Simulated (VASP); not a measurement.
# InSi11O23 (a cell with a defect) in VASP: a series of runs

InSi11O23 (a cell with a defect) is run at these levels: r2SCANh; tasks: single point.

All numbers are computed with VASP 6.6.1; they aren't measurements. Logs are shortened: lines on timing, memory, paths and dates and some standing lists are left out, and cuts for length are marked.

**1. The cell of the first run**

The cell holds a defect, 35 atoms: a = 7.454 Å, b = 7.454 Å, c = 10.042 Å, α = 70.32°, β = 70.32°, γ = 71.37°.

**2. Single point, r2SCANh**

Input file POSCAR:

```
InSi11O23
1.0
   -2.5104095100      4.3481568300      5.5092742100
    5.0208190300      0.0000000000      5.5092742100
    5.0208190300      8.6963136500      0.0000000000
Si O In
11 23 1
Direct
    0.4042040300      0.9095066600      0.0608031400
    0.9158584700      0.4120453300      0.2783336600
    0.0079709100      0.0047051800      0.2526117300
    0.4973207800      0.5211048800      0.0026615900
    0.0476545300      0.5729772700      0.4574956400
    0.5856804500      0.0869642800      0.2140334400
    0.4040625800      0.9332856000      0.5441008900
    0.9178336900      0.4464533100      0.7938512200
   -0.0024097600      0.0130620900      0.7698220200
    0.1180308900      0.5903587100      0.9545448400
    0.6571860600     -0.1299079500      0.7595489400
   -0.1043919900      0.5039719000      0.4106375700
    0.5279274400      0.9284936200      0.1610357200
    0.0707376500      0.7962680300      0.3655135300
    0.5545601200      0.2981806700      0.0921882700
    0.1801766900      0.0282236200      0.0983077900
    0.7034352500      0.4612743500      0.2498604200
    0.2626286000      0.4336946500      0.4384971200
    0.8145160600      1.0141322400      0.2097128800
    0.4149178000      0.6730186800      0.1053295300
    0.9937976200      0.1745740400      0.3248059400
    0.4562154700      0.0802761800      0.3801031700
    1.0673750300      0.5087770800      0.1304710600
    0.0561385000      0.4603256800      0.8813500800
    0.5787238000      0.9004968700      0.6229379400
    0.0286123900      0.8270441600      0.9112545600
    0.1980849400      0.0358893700      0.6443615200
    0.6944219600      0.6047960300      0.8637692400
    0.3569721600      0.5520537800      0.9008667700
    0.8470741600      0.9583326800      0.7096355600
    0.3969979600      0.7226911700      0.5394060700
    0.9026148800      0.2245222200      0.8175322500
    0.4978141900     -0.0296560400      0.8854666900
    0.9458798900      0.5791369800      0.6293029000
    0.4685554400      0.5855557800      0.3834078400
```

Input file INCAR.step1:

```
SYSTEM = InSi11O23
PREC = Accurate
ENCUT = 580
EDIFF = 1E-5
ISMEAR = -1
SIGMA = 0.01
LREAL = Auto
LASPH = .True.
NELM = 120
ALGO = Normal
ISIF = 2
LWAVE = .True.
LCHARG = .False.
GGA = PE
NELECT = 194.0
NBANDS = 120
GGA_COMPAT = .False.
```

Input file INCAR.step2:

```
SYSTEM = InSi11O23
PREC = Accurate
ENCUT = 580
EDIFF = 1E-6
ISMEAR = -1
SIGMA = 0.01
LREAL = Auto
LASPH = .True.
NELM = 120
ALGO = Normal
ISIF = 2
LWAVE = .False.
LCHARG = .False.
METAGGA = R2SCAN
LHFCALC = .True.
AEXX = 0.1
LMIXTAU = .True.
PRECFOCK = Fast
ISTART = 1
NELECT = 194.0
NBANDS = 120
GGA_COMPAT = .False.
```

Input file KPOINTS:

```
Automatic mesh
0
Gamma
  1 1 1
  0 0 0
```

Potentials or basis: VASP PAW PBE potentials, release 64 (Si, O, In_d).

Launch:

```
> cat potpaw_PBE.64/Si/POTCAR potpaw_PBE.64/O/POTCAR potpaw_PBE.64/In_d/POTCAR > POTCAR
> cp INCAR.step1 INCAR
> mpirun -np 1 vasp_gam > vasp.out
> cp INCAR.step2 INCAR
> mpirun -np 1 vasp_gam > vasp.out
```

OUTCAR:

```text
SYSTEM = InSi11O23
   PREC = Accurate
   ENCUT = 580
   EDIFF = 1E-6
   ISMEAR = -1
   LREAL = Auto
   LASPH = .True.
   NELM = 120
   ISIF = 2
   METAGGA = R2SCAN
   LHFCALC = .True.
   AEXX = 0.1
   PRECFOCK = Fast
   ISTART = 1
   NELECT = 194.0

 ion  position               nearest neighbor table
   1  0.404  0.910  0.061-  16 1.60  33 1.62  13 1.64  20 1.65   3 2.95   4 2.96  11 3.03   6 3.14
                            35 3.40
   2  0.916  0.412  0.278-  17 1.61  21 1.63  12 1.63  23 1.63   3 2.97   5 3.01  10 3.11  35 3.11

   3  0.008  0.005  0.253-  19 1.61  21 1.62  14 1.62  16 1.64   1 2.95   2 2.97   6 3.14
   4  0.497  0.521  0.003-  15 1.60  29 1.61  20 1.62  28 1.76  10 2.88   1 2.96   8 3.13  11 3.14

   5  0.048  0.573  0.457-  18 1.60  12 1.63  14 1.64  34 1.64  35 3.00   2 3.01   8 3.08
   6  0.586  0.087  0.214-  19 1.61  22 1.61  15 1.64  13 1.66   7 3.09   3 3.14   1 3.14
   7  0.404  0.933  0.544-  31 1.60  27 1.64  22 1.64  25 1.66   6 3.09   9 3.13  35 3.32
   8  0.918  0.446  0.794-  34 1.60  24 1.61  32 1.63  28 1.78   5 3.08  11 3.11   4 3.13  10 3.13

   9  0.998  0.013  0.770-  27 1.61  26 1.64  30 1.64  32 1.67  10 3.09  11 3.09   7 3.13
  10  0.118  0.590  0.955-  23 1.61  26 1.63  29 1.64  24 1.64   4 2.88   9 3.09   2 3.11   8 3.13

  11  0.657  0.870  0.760-  25 1.59  30 1.61  33 1.62  28 1.88   1 3.03   9 3.09   8 3.11   4 3.14

  12  0.896  0.504  0.411-   5 1.63   2 1.63
  13  0.528  0.928  0.161-   1 1.64   6 1.66  35 2.82
  14  0.071  0.796  0.366-   3 1.62   5 1.64  35 2.91
  15  0.555  0.298  0.092-   4 1.60   6 1.64
  16  0.180  0.028  0.098-   1 1.60   3 1.64
  17  0.703  0.461  0.250-   2 1.61  35 1.99
  18  0.263  0.434  0.438-   5 1.60  35 2.01
  19  0.815  0.014  0.210-   6 1.61   3 1.61
  20  0.415  0.673  0.105-   4 1.62   1 1.65  35 2.78
  21  0.994  0.175  0.325-   3 1.62   2 1.63
  22  0.456  0.080  0.380-   6 1.61   7 1.64
  23  0.067  0.509  0.130-  10 1.61   2 1.63
  24  0.056  0.460  0.881-   8 1.61  10 1.64
  25  0.579  0.900  0.623-  11 1.59   7 1.66
  26  0.029  0.827  0.911-  10 1.63   9 1.64
  27  0.198  0.036  0.644-   9 1.61   7 1.64
  28  0.694  0.605  0.864-   4 1.76   8 1.78  11 1.88
  29  0.357  0.552  0.901-   4 1.61  10 1.64
  30  0.847  0.958  0.710-  11 1.61   9 1.64
  31  0.397  0.723  0.539-   7 1.60  35 1.99
  32  0.903  0.225  0.818-   8 1.63   9 1.67
  33  0.498  0.970  0.885-  11 1.62   1 1.62
  34  0.946  0.579  0.629-   8 1.60   5 1.64
  35  0.469  0.586  0.383-  17 1.99  31 1.99  18 2.01  20 2.78  13 2.82  14 2.91   5 3.00   2 3.11
                             7 3.32   1 3.40

  LATTYP: Found a base centered monoclinic cell.
 ALAT       =    12.1085520629
 B/A-ratio  =     0.7181959996
 C/A-ratio  =     0.8293013073
 COS(beta)  =    -0.4146506542

  Lattice vectors:

 A1 = (   2.5104095100,  -4.3481568300,  -5.5092742100)
 A2 = (  -5.0208190300,   0.0000000000,  -5.5092742100)
 A3 = (   5.0208190300,   8.6963136500,   0.0000000000)

Analysis of symmetry for initial positions (statically):
=====================================================================
 Subroutine PRICEL returns:
 Original cell was already a primitive cell.

 Routine SETGRP: Setting up the symmetry group for a
 base centered monoclinic supercell.

 Subroutine GETGRP returns: Found  1 space group operations
 (whereof  1 operations were pure point group operations)
 out of a pool of  4 trial point group operations.

The static configuration has the point symmetry C_1 .

Analysis of symmetry for dynamics (positions and initial velocities):
=====================================================================
 Subroutine PRICEL returns:
 Original cell was already a primitive cell.

 Routine SETGRP: Setting up the symmetry group for a
 base centered monoclinic supercell.

 Subroutine GETGRP returns: Found  1 space group operations
 (whereof  1 operations were pure point group operations)
 out of a pool of  4 trial point group operations.

The dynamic configuration has the point symmetry C_1 .

 Subroutine INISYM returns: Found  1 space group operations
 (whereof  1 operations are pure point group operations),
 and found     1 'primitive' translations

----------------------------------------------------------------------------------------

                                     Primitive cell

  volume of cell :     481.0987

  direct lattice vectors                    reciprocal lattice vectors
    -2.510409510  4.348156830  5.509274210    -0.099585346  0.057495626  0.090756056
     5.020819030  0.000000000  5.509274210     0.099585346 -0.057495626  0.090756056
     5.020819030  8.696313650  0.000000000     0.049792673  0.086243439 -0.045378028

  length of vectors
     7.453906764  7.453906764 10.041638055     0.146491126  0.146491126  0.109436770

  position of ions in fractional coordinates (direct lattice)
     0.404204030  0.909506660  0.060803140
     0.915858470  0.412045330  0.278333660
[... 65 lines left out ...]
   ENCUT  =  580.0 eV  42.63 Ry    6.53 a.u.  14.64 14.64 19.72*2*pi/ulx,y,z
   NELM   =    120;   NELMIN=  2; NELMDL=  0     # of ELM steps
   EDIFF  = 0.1E-05   stopping-criterion for ELM
   LREAL  =      T    real-space projection
   EDIFFG = 0.1E-04   stopping-criterion for IOM
   NSW    =      0    number of steps for IOM
   IBRION =     -1    ionic relax: 0-MD 1-quasi-New 2-CG
   NFREE  =      0    steps in history (QN), initial steepest desc. (CG)
   ISIF   =      2    stress and relaxation
   ISYM   =      3    0-nonsym 1-usesym 2-fastsym
   POTIM  = 0.5000    time-step for ionic-motion
   TEBEG  =    0.0;   TEEND  =   0.0 temperature during run
   PSTRESS=    0.0 pullay stress
   NELECT =     194.0000    total number of electrons
   NUPDOWN=      -1.0000    fix difference up-down
   EMIN   =  10.00;   EMAX   =-10.00  energy-range for DOS
   EFERMI =   0.00;   METHOD = LEGACY
   ISMEAR =    -1;   SIGMA  =   0.01  broadening in eV -4-tet -1-fermi 0-gaus
   EFERMI_NEDOS =   21; number of points for ismear=-14 and -15
   IALGO  =     38    algorithm
   IMIX   =      1    mixing-type and parameters
     AMIX     =   0.40;   BMIX     =  1.00
     AMIX_MAG =   1.60;   BMIX_MAG =  1.00
  volume/ion in A,a.u.               =      13.75        92.76
  Fermi-wavevector in a.u.,A,eV,Ry     =   1.209476  2.285579 19.903050  1.462833
  Thomas-Fermi vector in A             =   2.345053
   LORBIT       =      0    0 simple, 1 ext, 2 COOP (PROOUT), +10 PAW based schemes
   METAGGA = R2SCAN    functional components
   LHFCALC =     T    Hartree Fock is set to
   PRECFOCK=fast      Normal, Fast or Accurate (Low or Medium for compatibility)
   ENCUT4O =  -1.0   cutoff for four orbital integrals eV
   NKREDX  =     1    reduce k-point grid by
   NKREDY  =     1    reduce k-point grid by
   NKREDZ  =     1    reduce k-point grid by
   AEXX    =    0.1000 exact exchange contribution
   HFSCREEN=    0.0000 screening length (either q_TF or 0.3 A-1)
   HFSCREENC=   0.0000 screening length for correlation (either q_TF or 0.3 A-1)
   ENCUTFOCK=  -1.0 apply spherical cutoff to Coloumb kernel
   IVDW    =     0    specifies the selected vdW correction
   LEPSILON=     F    determine dielectric tensor
   LRPA    =     F    only Hartree local field effects (RPA)
 non-spin polarized calculation
  energy-cutoff  :      580.00
  volume of cell :      481.10
 maximum number of plane-waves:      7637
 NGX is ok and might be reduce to    60
  NGX = 30; NGY = 30; NGZ = 40

 number of electron     194.0000015 magnetization

 Free energy of the ion-electron system (eV)
  ---------------------------------------------------
  ext. energy  EPLUGINS =         0.00000000
  ---------------------------------------------------
  free energy    TOTEN  =      -382.29414864 eV

  energy without entropy =     -382.29414864  energy(sigma->0) =     -382.29414864

 E-fermi :   0.4588     XC(G=0):  -8.4713

 val. band max:        0.1907397008   @ k =   0.0000   0.0000   0.0000
 cond. band min:       5.6575380035   @ k =   0.0000   0.0000   0.0000
 fundamental gap:      5.4667983027
 Fermi energy:         0.4587556964

 k-point     1 :       0.0000    0.0000    0.0000
  band No.  band energies     occupation
      1     -21.7788      2.00000
      2     -20.9614      2.00000
      3     -20.6265      2.00000
      4     -20.5683      2.00000
      5     -20.4118      2.00000
      6     -20.2785      2.00000
[... 101 lines left out ...]
    108      10.2825      0.00000
    109      10.4049      0.00000
 [bands above 109 left out]

------------------------ aborting loop because EDIFF is reached ----------------------------------------

  FORCE on cell =-STRESS in cart. coord.  units (eV):
  Direction    XX          YY          ZZ          XY          YZ          ZX
  --------------------------------------------------------------------------------------
  -------------------------------------------------------------------------------------
  Total      -22.1215408    -23.5945167    -27.4763251     -3.1934930      5.0033572     -7.6757130
  in kB      -73.6701932    -78.5755665    -91.5029468    -10.6351203     16.6624150    -25.5620196
  external PRESSURE =     -81.2495688 kB  Pullay stress =       0.0000000 kB

 VOLUME and BASIS-vectors are now :
 -----------------------------------------------------------------------------
  energy-cutoff  :      580.00
  volume of cell :      481.10
      direct lattice vectors                 reciprocal lattice vectors
    -2.510409510  4.348156830  5.509274210    -0.099585346  0.057495626  0.090756056
     5.020819030  0.000000000  5.509274210     0.099585346 -0.057495626  0.090756056
     5.020819030  8.696313650  0.000000000     0.049792673  0.086243439 -0.045378028

 POSITION                                       TOTAL-FORCE (eV/Angst)
 -----------------------------------------------------------------------------------
      3.85703      2.28631      7.23759         0.015107     -0.074373     -0.014436
      1.16709      6.40277      7.31579        -0.032795     -0.031635     -0.046838
      1.27193      2.23145      0.06984        -0.017139     -0.008703      0.014895
      1.38126      2.18557      5.61079        -0.045176      0.002725     -0.092096
      5.05419      4.18573      3.41923         0.029393      0.100966     -0.039698
      0.04096      4.40793      3.70578        -0.014284      0.015407      0.060199
[... 27 lines left out ...]
      3.69281      9.58545      8.40174        -0.308042      0.151483     -0.160756
      3.68872      5.37159      5.80739        -0.049090     -0.029916     -0.129656
 -----------------------------------------------------------------------------------
    total drift:                                0.001279     -0.000621     -0.007439

  FREE ENERGIE OF THE ION-ELECTRON SYSTEM (eV)
  ---------------------------------------------------
  free  energy   TOTEN  =      -382.2941486428 eV

  energy  without entropy=     -382.2941486428  energy(sigma->0) =     -382.29414864
```

It took 22 min on 1 thread of Intel Xeon 8259CL, shared host; peak memory 0.75 GiB.

Results:

| Property | Result |
| --- | --- |
| Free energy | -382.2941 eV |
| Largest force | 0.647 eV/Å |

Forces in eV/Å, atoms in the order of the input:
```
Si   0.015 -0.074 -0.014
Si  -0.033 -0.032 -0.047
Si  -0.017 -0.009  0.015
Si  -0.045  0.003 -0.092
Si   0.029  0.101 -0.040
Si  -0.014  0.015  0.060
Si   0.076  0.054  0.014
Si   0.010 -0.006  0.072
Si  -0.010 -0.062  0.027
Si  -0.083  0.087  0.040
Si   0.087 -0.192  0.163
O   -0.318 -0.056  0.315
O    0.202 -0.228 -0.007
O   -0.076 -0.196 -0.145
O    0.143  0.010  0.007
O   -0.124  0.515 -0.157
O    0.068  0.441  0.262
O    0.561 -0.282  0.156
O    0.258  0.135  0.062
O   -0.153 -0.285  0.301
O   -0.049 -0.507  0.020
O   -0.407  0.093 -0.127
O    0.009 -0.213 -0.220
O    0.344 -0.222  0.075
O    0.195  0.136 -0.205
O   -0.351 -0.225 -0.024
O   -0.168  0.124 -0.280
O    0.001 -0.022 -0.027
O    0.439  0.390 -0.116
O    0.143  0.351 -0.243
O    0.076 -0.249  0.428
O   -0.123 -0.061  0.280
O   -0.329  0.343 -0.264
O   -0.308  0.151 -0.161
In  -0.049 -0.030 -0.130
```

Levels at points of the mesh, in eV from the Fermi level:
```csv
k point,band 94,band 95,band 96,band 97,band 98,band 99,band 100,band 101
"(0.00, 0.00, 0.00)",-0.62,-0.57,-0.43,-0.27,5.20,6.63,7.72,8.35
```

Caveat: the k points lie up to 0.92 Å⁻¹ apart; the cell carries a net charge on a neutralising background, which shifts energy and pressure; the cell is charged against a uniform background, so pressure and absolute levels hang on convention; the PAW data sets were made with another functional, which shifts forces and pressure a little; spin-orbit coupling is left out, which moves the levels of the heavy elements.

**3. Single point, r2SCANh**

Input file POSCAR:

```
InSi11O23
1.0
   -2.5104095100      4.3481568300      5.5092742100
    5.0208190300      0.0000000000      5.5092742100
    5.0208190300      8.6963136500      0.0000000000
Si O In
11 23 1
Direct
    0.4034901000      0.9027019700      0.0465339200
    0.9058227900      0.4483878300      0.2696679800
   -0.0089571500      0.0191880000      0.2501203500
    0.5042389000      0.4987361100      0.0272532600
   -0.0227105200      0.6323439700      0.4787428400
    0.5820627900      0.0604266100      0.2055858800
    0.3774990700      0.9146356500      0.5410421100
    0.9181757000      0.4133639100      0.8195545700
   -0.0121242800      0.0105365400      0.7504335800
    0.1367918800      0.5757906300      0.9360157400
    0.5812257700      0.0204809900      0.7060129200
   -0.0129177000      0.4832530200      0.3952435100
    0.5618212000      0.9676041300      0.0882055100
    0.0385460700      0.8320265800      0.3940339400
    0.5267945500      0.2971181100      0.1548357600
    0.1813196400      0.0199841600      0.1135266500
    0.6771069900      0.5588930600      0.3015974900
    0.4680943700      0.2463077600      0.6580239800
    0.8089289700      0.9840497800      0.2175813600
    0.4084625100      0.6699735400      0.1145367500
    0.9346387500      0.2129302100      0.3078026400
    0.4325132600      0.0005810500      0.3641928700
    1.0260083400      0.5391448200      0.1100071700
    0.0998622900      0.4268901500      0.8651515900
    0.5687690400      0.9003276100      0.5978285400
    0.0564242200      0.8067438000      0.8658314300
    0.1751936000      0.0575187600      0.6119473500
    0.7192663400      0.5192658500      0.9183108000
    0.3695725400      0.5129665000      0.9245822400
    0.8107539800      0.9951563300      0.6966202900
    0.3330484200      0.7002229700      0.5850738200
    0.9130058200      0.1964227100      0.8243272200
    0.4554458500     -0.0604193500      0.8712968600
    0.9358122500      0.5545340600      0.6480165300
    0.5136993000      0.4797285200      0.5037603100
```

Input file INCAR.step1:

```
PREC = Accurate
ENCUT = 580
EDIFF = 1E-5
ISMEAR = -1
SIGMA = 0.01
LREAL = Auto
LASPH = True
NELM = 120
ALGO = Normal
ISIF = 2
LWAVE = True
LCHARG = False
NBANDS = 120
GGA = PE
NELECT = 194.0
GGA_COMPAT = False
```

Input file INCAR.step2:

```
PREC = Accurate
ENCUT = 580
EDIFF = 1E-6
ISMEAR = -1
SIGMA = 0.01
LREAL = Auto
LASPH = True
NELM = 120
ALGO = Normal
ISIF = 2
LWAVE = False
LCHARG = False
METAGGA = R2SCAN
LHFCALC = True
AEXX = 0.1
LMIXTAU = True
PRECFOCK = Fast
NBANDS = 120
ISTART = 1
NELECT = 194.0
GGA_COMPAT = False
```

Input file KPOINTS:

```
Automatic mesh
0
Gamma
  1 1 1
```

Potentials or basis: VASP PAW PBE potentials, release 64 (Si, O, In_d).

Launch:

```
> cat potpaw_PBE.64/Si/POTCAR potpaw_PBE.64/O/POTCAR potpaw_PBE.64/In_d/POTCAR > POTCAR
> cp INCAR.step1 INCAR
> mpirun -np 1 vasp_gam > vasp.out
> cp INCAR.step2 INCAR
> mpirun -np 1 vasp_gam > vasp.out
```

It took 21 min on 1 thread of Intel Xeon 8259CL, shared host; peak memory 0.75 GiB.

Results (log left out):

```yaml
Free_energy: -381.1529 eV
Largest_force: 0.597 eV/Å
```

Forces in eV/Å, atoms in the order of the input:
```
Si  -0.036 -0.064 -0.010
Si   0.008 -0.057  0.062
Si  -0.010  0.072  0.022
Si   0.014  0.053  0.042
Si  -0.048  0.226  0.067
Si  -0.033 -0.020 -0.010
Si   0.039 -0.105 -0.145
Si   0.032 -0.007  0.104
Si   0.020  0.049  0.015
Si  -0.044  0.046  0.012
Si   0.134  0.039 -0.082
O    0.392 -0.218  0.122
O    0.351  0.018 -0.235
O   -0.103 -0.308 -0.434
O   -0.276 -0.208 -0.013
O   -0.068  0.310 -0.188
O   -0.262  0.536 -0.029
O   -0.511  0.060  0.109
O    0.300  0.045  0.133
O   -0.233 -0.365  0.297
O   -0.077 -0.299  0.137
O   -0.148  0.233  0.130
O   -0.136  0.006 -0.180
O    0.488 -0.177 -0.046
O    0.419 -0.136 -0.064
O   -0.184 -0.160 -0.029
O   -0.230  0.267 -0.308
O   -0.179  0.029 -0.282
O    0.395  0.246 -0.060
O    0.230  0.091 -0.044
O   -0.069 -0.071  0.523
O   -0.114 -0.134  0.242
O   -0.003  0.186  0.204
O   -0.212 -0.165  0.006
In   0.157 -0.019 -0.068
```

Levels at points of the mesh, in eV from the Fermi level:
```csv
k point,band 93,band 94,band 95,band 96,band 97,band 98,band 99,band 100,band 101,band 102
"(0.00, 0.00, 0.00)",-0.77,-0.72,-0.64,-0.58,-0.31,4.31,5.52,6.36,7.58,7.68
```

Caveat: the k points lie up to 0.92 Å⁻¹ apart; the cell carries a net charge on a neutralising background, which shifts energy and pressure; the cell is charged against a uniform background, so pressure and absolute levels hang on convention; the PAW data sets were made with another functional, which shifts forces and pressure a little; spin-orbit coupling is left out, which moves the levels of the heavy elements.
